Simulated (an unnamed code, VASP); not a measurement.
## Ti4B: VASP beside the unnamed code

```
Ti B
1.0
     4.36492    0.00000    0.00000
    -2.18246    3.78013    0.00000
     0.00000    0.00000    5.09132
Ti B
4 1
Cartesian
  0.0000 2.5201 0.0000
  2.1825 1.2600 0.0000
  0.0000 2.5201 2.5457
  2.1825 1.2600 2.5457
  0.0000 0.0000 2.5457
```

Alike in both runs: functional PBE; k mesh 6 × 6 × 4; occupations gaussian, width 0.1 eV; no spin polarisation.

The unnamed code relaxed the structure, and its values are those at the end. VASP's run is a single point on that final structure, the one shown.

```csv
,VASP,unnamed code
version,VASP 6.6.1,unnamed code
potentials or method,"VASP PAW PBE potentials, release 64 (Ti_sv, B)","scalar-relativistic, plane waves, PAW"
plane-wave cutoff (eV),640,420
valence electrons in the cell,51,51
```

```tsv
	VASP	unnamed code	unnamed code less VASP
gap on the k mesh at the Fermi level (eV)	none	none	-
pressure (GPa)	-0.1	0.1	+0.13
```

A gap of «none» marks a metal or a gap that the smearing closes.

Run times:

- unnamed code: 31 s of wall time on 1 thread of an Intel Xeon at 2.7 GHz, started by `dft run input.yaml --threads 1 --pin off --max-ram 2560MiB --backend cpu --events-out ev --progress --plain --runs-dir out`.

Each run was timed once on a shared host, so it is rough. The unnamed code's time covers its whole relaxation, of 6 steps. The unnamed code was a development build. These times show the scale of the cost.
